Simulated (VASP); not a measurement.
Write the native input for VASP 6.6.1 that does the following.

- Task: single point
- Functional: r2SCAN
- Dispersion: rVV10
- Potentials or basis: VASP PAW PBE potentials, release 64 (Hf_pv, O)
- Cutoff: 660 eV
- k mesh: 8 × 8 × 8
- Occupations: gaussian, width 0.02 eV
- Spin: no spin polarisation
- Dipole correction: no
- Further INCAR settings: ALGO = Normal; EDIFF = 1e-06; NBANDS = 18

Crystal: HfO2.

```
Hf O
1.0
     0.00000    2.52369    2.52369
     2.52369    0.00000    2.52369
     2.52369    2.52369    0.00000
Hf O
1 2
Direct
  0.00000 0.00000 0.00000
  0.75000 0.75000 0.75000
  0.25000 0.25000 0.25000
```

One way to write it, as run:

POSCAR

```
HfO2
1.0
    0.0000000000      2.5236922437      2.5236922437
    2.5236922437      0.0000000000      2.5236922437
    2.5236922437      2.5236922437      0.0000000000
Hf O
1 2
Direct
    0.0000000000      0.0000000000      0.0000000000
    0.7500000000      0.7500000000      0.7500000000
    0.2500000000      0.2500000000      0.2500000000
```

INCAR.step1

```
SYSTEM = HfO2
PREC = Accurate
ENCUT = 660
ISMEAR = 0
SIGMA = 0.02
LREAL = .FALSE.
LASPH = .TRUE.
NELM = 120
NBANDS = 18
GGA = PE
ALGO = Normal
EDIFF = 1E-5
LWAVE = .TRUE.
LCHARG = .FALSE.
GGA_COMPAT = .FALSE.
```

INCAR.step2

```
SYSTEM = HfO2
PREC = Accurate
ENCUT = 660
EDIFF = 1E-6
ISMEAR = 0
SIGMA = 0.02
LREAL = .FALSE.
LASPH = .TRUE.
NELM = 120
ALGO = Normal
ISIF = 2
LWAVE = .FALSE.
LCHARG = .FALSE.
METAGGA = R2SCAN
LMIXTAU = .TRUE.
LUSE_VDW = .TRUE.
IVDW_NL = 2
BPARAM = 11.95
CPARAM = 0.0093
NBANDS = 18
ISTART = 1
GGA_COMPAT = .FALSE.
```

KPOINTS

```
Automatic mesh
0
G
  8 8 8
  0 0 0
```

Potentials or basis: VASP PAW PBE potentials, release 64 (Hf_pv, O).

Run with:

```sh
$ cat potpaw_PBE.64/Hf_pv/POTCAR potpaw_PBE.64/O/POTCAR > POTCAR
$ cp INCAR.step1 INCAR
$ mpirun -np 1 vasp_std > vasp.out
$ cp INCAR.step2 INCAR
$ mpirun -np 1 vasp_std > vasp.out
```

It gave:

```yaml
Pressure: -4.0 GPa
Band_gap_on_the_k_mesh: 4.30 eV
```

Caveat: the cell stands under tension; the PAW data sets were made with another functional, which shifts forces and pressure a little; spin-orbit coupling is left out, which moves the levels of the heavy elements.

Run time: 2.7 min on 1 thread of Intel Xeon 8481C, with other jobs on the host, peak memory 0.29 GiB.
